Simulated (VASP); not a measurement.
# MoS2 (m.a) in VASP: single point with PBEsol+D3(BJ)

Aim: the single point of MoS2 (m.a) with PBEsol+D3(BJ).

Program: VASP 6.6.1. These are calculated values, not measurements. Logs are shortened: lines on timing, memory, paths and dates and some standing lists are left out, and cuts for length are marked.

## Step 1: The cell of the first run

The cell holds a slab with vacuum, 3 atoms: a = 3.146 Å, b = 3.146 Å, c = 24.520 Å, α = 90.00°, β = 90.00°, γ = 120.00°.

## Step 2: Single point, PBEsol+D3(BJ)

The input, INCAR:

```
PREC = Accurate
ENCUT = 400
EDIFF = 1E-6
ISMEAR = 0
SIGMA = 0.04
LREAL = False
LASPH = True
NELM = 120
ALGO = Normal
ISIF = 2
LWAVE = False
LCHARG = False
LDIPOL = True
IDIPOL = 3
DIPOL = 0.5 0.5 0.380
GGA = PS
IVDW = 12
NBANDS = 20
GGA_COMPAT = False
NELMDL = -8
```

The input, KPOINTS:

```
regular mesh
0
Gamma
  12 12 1
```

The input, POSCAR:

```
MoS2
1.0
    3.1462502087      0.0000000000      0.0000000000
   -1.5731251043      2.7247326074      0.0000000000
    0.0000000000      0.0000000000     24.5200000000
S Mo
2 1
Direct
    0.6666666667      0.3333333333      0.3166077434
    0.6666666667      0.3333333333      0.4431150712
    0.3333333333      0.6666666667      0.3799964055
```

Potentials or basis: VASP PAW PBE potentials, release 64 (S, Mo_sv).

Command:

```sh
cat potpaw_PBE.64/S/POTCAR potpaw_PBE.64/Mo_sv/POTCAR > POTCAR
mpirun -np 1 vasp_std > vasp.out
```

OUTCAR:

```text
PREC = Accurate
   ENCUT = 400
   EDIFF = 1E-6
   ISMEAR = 0
   LREAL = False
   LASPH = True
   NELM = 120
   ISIF = 2
   GGA = PS
   IVDW = 12
   NELMDL = -8
 IVDW          = 12

 ion  position               nearest neighbor table
   1  0.667  0.333  0.317-   3 2.39   3 2.39   3 2.39
   2  0.667  0.333  0.443-   3 2.39   3 2.39   3 2.39
   3  0.333  0.667  0.380-   2 2.39   2 2.39   2 2.39   1 2.39   1 2.39   1 2.39

  LATTYP: Found a hexagonal cell.
 ALAT       =     3.1462502087
 C/A-ratio  =     7.7934043301

  Lattice vectors:

 A1 = (   3.1462502087,   0.0000000000,   0.0000000000)
 A2 = (  -1.5731251043,   2.7247326074,   0.0000000000)
 A3 = (   0.0000000000,   0.0000000000,  24.5200000000)

Analysis of symmetry for initial positions (statically):
=====================================================================
 Subroutine PRICEL returns:
 Original cell was already a primitive cell.

 Routine SETGRP: Setting up the symmetry group for a
 hexagonal supercell.

 Subroutine GETGRP returns: Found  6 space group operations
 (whereof  6 operations were pure point group operations)
 out of a pool of 24 trial point group operations.

The static configuration has the point symmetry C_3v.

Analysis of symmetry for dynamics (positions and initial velocities):
=====================================================================
 Subroutine PRICEL returns:
 Original cell was already a primitive cell.

 Routine SETGRP: Setting up the symmetry group for a
 hexagonal supercell.

 Subroutine GETGRP returns: Found  6 space group operations
 (whereof  6 operations were pure point group operations)
 out of a pool of 24 trial point group operations.

The dynamic configuration has the point symmetry C_3v.

 Subroutine INISYM returns: Found  6 space group operations
 (whereof  6 operations are pure point group operations),
 and found     1 'primitive' translations

----------------------------------------------------------------------------------------

                                     Primitive cell

  volume of cell :     210.2024

  direct lattice vectors                    reciprocal lattice vectors
     3.146250209  0.000000000  0.000000000     0.317838676  0.183504245  0.000000000
    -1.573125104  2.724732607  0.000000000     0.000000000  0.367008490  0.000000000
     0.000000000  0.000000000 24.520000000     0.000000000  0.000000000  0.040783034

  length of vectors
     3.146250209  3.146250209 24.520000000     0.367008490  0.367008490  0.040783034

  position of ions in fractional coordinates (direct lattice)
     0.666666667  0.333333333  0.316607743
     0.666666667  0.333333333  0.443115071
     0.333333333  0.666666667  0.379996406

  ion indices of the primitive-cell ions
   primitive index   ion index
                 1           1
                 2           2
                 3           3

----------------------------------------------------------------------------------------

 KPOINTS: regular mesh

Automatic generation of k-mesh.
 Grid dimensions read from file:
 generate k-points for:   12   12    1

 Generating k-lattice:

  Cartesian coordinates                     Fractional coordinates (reciprocal lattice)
     0.026486556  0.015292020  0.000000000     0.083333333  0.000000000  0.000000000
     0.000000000  0.030584041  0.000000000     0.000000000  0.083333333  0.000000000
     0.000000000  0.000000000  0.040783034     0.000000000  0.000000000  1.000000000

  Length of vectors
     0.030584041  0.030584041  0.040783034

  Shift w.r.t. Gamma in fractional coordinates (k-lattice)
     0.000000000  0.000000000  0.000000000

 Subroutine IBZKPT returns following result:
 ===========================================

 Found     19 irreducible k-points:

 Following reciprocal coordinates:
            Coordinates               Weight
  0.000000  0.000000  0.000000      1.000000
  0.083333 -0.000000  0.000000      6.000000
  0.166667  0.000000  0.000000      6.000000
  0.250000 -0.000000  0.000000      6.000000
  0.333333  0.000000  0.000000      6.000000
  0.416667  0.000000  0.000000      6.000000
[... 11 lines left out ...]
  0.333333  0.250000  0.000000     12.000000
  0.333333  0.333333  0.000000      2.000000
   k-points           NKPTS =     19   k-points in BZ     NKDIM =     19   number of bands    NBANDS=     20
   number of dos      NEDOS =    301   number of ions     NIONS =      3
   total plane-waves  NPLWV =  92160
   dimension x,y,z NGX =    24 NGY =   24 NGZ =  160
   dimension x,y,z NGXF=    48 NGYF=   48 NGZF=  320
   ions per type =               2   1
   NGX,Y,Z   is equivalent  to a cutoff of  12.68, 12.68, 10.85 a.u.
   NGXF,Y,Z  is equivalent  to a cutoff of  25.36, 25.36, 21.70 a.u.
 SYSTEM =  unknown system
   PREC   = accura    normal or accurate (medium, high low for compatibility)
   ISTART =      0    job   : 0-new  1-cont  2-samecut
   ICHARG =      2    charge: 1-file 2-atom 10-const
   ISPIN  =      1    spin polarized calculation?
   LNONCOLLINEAR =      F non collinear calculations
   LSORBIT =      F    spin-orbit coupling
   LASPH  =      T    aspherical Exc in radial PAW
   ENCUT  =  400.0 eV  29.40 Ry    5.42 a.u.   5.13  5.13 39.99*2*pi/ulx,y,z
   NELM   =    120;   NELMIN=  2; NELMDL= -8     # of ELM steps
   EDIFF  = 0.1E-05   stopping-criterion for ELM
   LREAL  =      F    real-space projection
   EDIFFG = 0.1E-04   stopping-criterion for IOM
   NSW    =      0    number of steps for IOM
   IBRION =     -1    ionic relax: 0-MD 1-quasi-New 2-CG
   NFREE  =      0    steps in history (QN), initial steepest desc. (CG)
   ISIF   =      2    stress and relaxation
   ISYM   =      2    0-nonsym 1-usesym 2-fastsym
   POTIM  = 0.5000    time-step for ionic-motion
   TEBEG  =    0.0;   TEEND  =   0.0 temperature during run
   PSTRESS=    0.0 pullay stress
   NELECT =      26.0000    total number of electrons
   NUPDOWN=      -1.0000    fix difference up-down
   EMIN   =  10.00;   EMAX   =-10.00  energy-range for DOS
   EFERMI =   0.00;   METHOD = LEGACY
   ISMEAR =     0;   SIGMA  =   0.04  broadening in eV -4-tet -1-fermi 0-gaus
   EFERMI_NEDOS =   21; number of points for ismear=-14 and -15
   IALGO  =     38    algorithm
   IMIX   =      4    mixing-type and parameters
     AMIX     =   0.40;   BMIX     =  1.00
     AMIX_MAG =   1.60;   BMIX_MAG =  1.00
  volume/ion in A,a.u.               =      70.07       472.84
  Fermi-wavevector in a.u.,A,eV,Ry     =   0.815680  1.541413  9.052428  0.665335
  Thomas-Fermi vector in A             =   1.925812
   LORBIT       =      0    0 simple, 1 ext, 2 COOP (PROOUT), +10 PAW based schemes
   GGA     = PS    functional components
   LHFCALC =     F    Hartree Fock is set to
   AEXX    =    0.0000 exact exchange contribution
   IVDW    =    12    specifies the selected vdW correction
   LEPSILON=     F    determine dielectric tensor
   LRPA    =     F    only Hartree local field effects (RPA)
 non-spin polarized calculation
 Gauss-broadening in eV      SIGMA  =   0.04
  energy-cutoff  :      400.00
  volume of cell :      210.20
 maximum number of plane-waves:      3847
 NGX is ok and might be reduce to    24
   NGX = 11   NGY = 11   NGZ = 79

 dipolmoment           0.000000      0.000000     -0.000049 electrons x Angstroem

 number of electron      25.9999998 magnetization

 dipolmoment           0.000000      0.000000      0.000265 electrons x Angstroem

 Free energy of the ion-electron system (eV)
  ---------------------------------------------------
  ext. energy  EPLUGINS =         0.00000000
  ---------------------------------------------------
  free energy    TOTEN  =       -23.42193755 eV

  energy without entropy =      -23.42193755  energy(sigma->0) =      -23.42193755

 E-fermi :  -2.3921     XC(G=0):  -3.1661

 val. band max:       -2.7267240253   @ k =   0.3333   0.3333   0.0000
 cond. band min:      -0.9469629030   @ k =   0.3333   0.3333   0.0000
 fundamental gap:      1.7797611222
 Fermi energy:        -2.3920895134

 k-point     1 :       0.0000    0.0000    0.0000
  band No.  band energies     occupation
      1     -63.4136      2.00000
      2     -37.6268      2.00000
      3     -37.3710      2.00000
      4     -37.3710      2.00000
      5     -16.9407      2.00000
      6     -15.5571      2.00000
[... 12 lines left out ...]
     19       2.9523      0.00000
     20       3.3872      0.00000

 k-point     2 :       0.0833   -0.0000    0.0000
  band No.  band energies     occupation
      1     -63.4106      2.00000
      2     -37.6211      2.00000
      3     -37.4003      2.00000
      4     -37.3777      2.00000
      5     -16.8314      2.00000
      6     -15.5133      2.00000
[... 12 lines left out ...]
     19       3.0913      0.00000
     20       3.5632      0.00000

 k-point     3 :       0.1667    0.0000    0.0000
  band No.  band energies     occupation
      1     -63.4025      2.00000
      2     -37.6051      2.00000
      3     -37.4803      2.00000
      4     -37.3957      2.00000
      5     -16.5204      2.00000
      6     -15.3891      2.00000
[... 12 lines left out ...]
     19       3.4974      0.00000
     20       3.9902      0.00000

 k-point     4 :       0.2500   -0.0000    0.0000
  band No.  band energies     occupation
      1     -63.3913      2.00000
      2     -37.5881      2.00000
      3     -37.5833      2.00000
      4     -37.4204      2.00000
      5     -16.0592      2.00000
      6     -15.2063      2.00000
[... 314 lines left out ...]
 k-point    18 :       0.3333    0.2500    0.0000
  band No.  band energies     occupation
      1     -63.3649      2.00000
      2     -37.7251      2.00000
      3     -37.5937      2.00000
      4     -37.5314      2.00000
      5     -14.7217      2.00000
      6     -14.6476      2.00000
[... 12 lines left out ...]
     19       5.5810      0.00000
     20       6.6650      0.00000

 k-point    19 :       0.3333    0.3333    0.0000
  band No.  band energies     occupation
      1     -63.3634      2.00000
      2     -37.6934      2.00000
      3     -37.6433      2.00000
      4     -37.5284      2.00000
      5     -14.6369      2.00000
      6     -14.6025      2.00000
[... 12 lines left out ...]
     19       4.9406      0.00000
     20       6.9586      0.00000

------------------------ aborting loop because EDIFF is reached ----------------------------------------

 vacuum level on the upper side and lower side of the slab       (xc-potential included)        -0.005        -0.011

 Edisp (eV)   -0.73697

 E8    (eV) :    -0.4832

  FORCE on cell =-STRESS in cart. coord.  units (eV):
  Direction    XX          YY          ZZ          XY          YZ          ZX
  --------------------------------------------------------------------------------------
  -------------------------------------------------------------------------------------
  Total      -0.89938    -0.89938     0.06627    -0.00000     0.00000    -0.00000
  in kB      -6.85513    -6.85513     0.50511    -0.00000     0.00000    -0.00000
  external pressure =       -4.40 kB  Pullay stress =        0.00 kB

 VOLUME and BASIS-vectors are now :
 -----------------------------------------------------------------------------
  energy-cutoff  :      400.00
  volume of cell :      210.20
      direct lattice vectors                 reciprocal lattice vectors
     3.146250209  0.000000000  0.000000000     0.317838676  0.183504245  0.000000000
    -1.573125104  2.724732607  0.000000000     0.000000000  0.367008490  0.000000000
     0.000000000  0.000000000 24.520000000     0.000000000  0.000000000  0.040783034

 POSITION                                       TOTAL-FORCE (eV/Angst)
 -----------------------------------------------------------------------------------
      1.57313      0.90824      7.76322        -0.000000     -0.000000     -0.005958
      1.57313      0.90824     10.86518         0.000000     -0.000000      0.111354
     -0.00000      1.81649      9.31751         0.000000      0.000000     -0.105396
 -----------------------------------------------------------------------------------
    total drift:                                0.000000     -0.000000      0.000002

  FREE ENERGIE OF THE ION-ELECTRON SYSTEM (eV)
  ---------------------------------------------------
  free  energy   TOTEN  =       -24.1589054298 eV

  energy  without entropy=      -24.1589054298  energy(sigma->0) =      -24.15890543

 vacuum level on the upper side and lower side of the slab         3.226         3.220
```

Run time: 2.6 min. Hardware: 1 thread of Intel Xeon 8259CL, shared host; peak memory 0.28 GiB.

Results:

```yaml
Free_energy: -24.1589 eV
Largest_force: 0.111 eV/Å
Band_gap_on_the_k_mesh: 1.78 eV, direct
Dispersion_energy_per_atom: -0.246 eV
```

Forces on the atoms (eV/Å):
```
S    0.000  0.000 -0.006
S    0.000  0.000  0.111
Mo   0.000  0.000 -0.105
```

Caveat: the PAW data sets were made with another functional, which shifts forces and pressure a little.
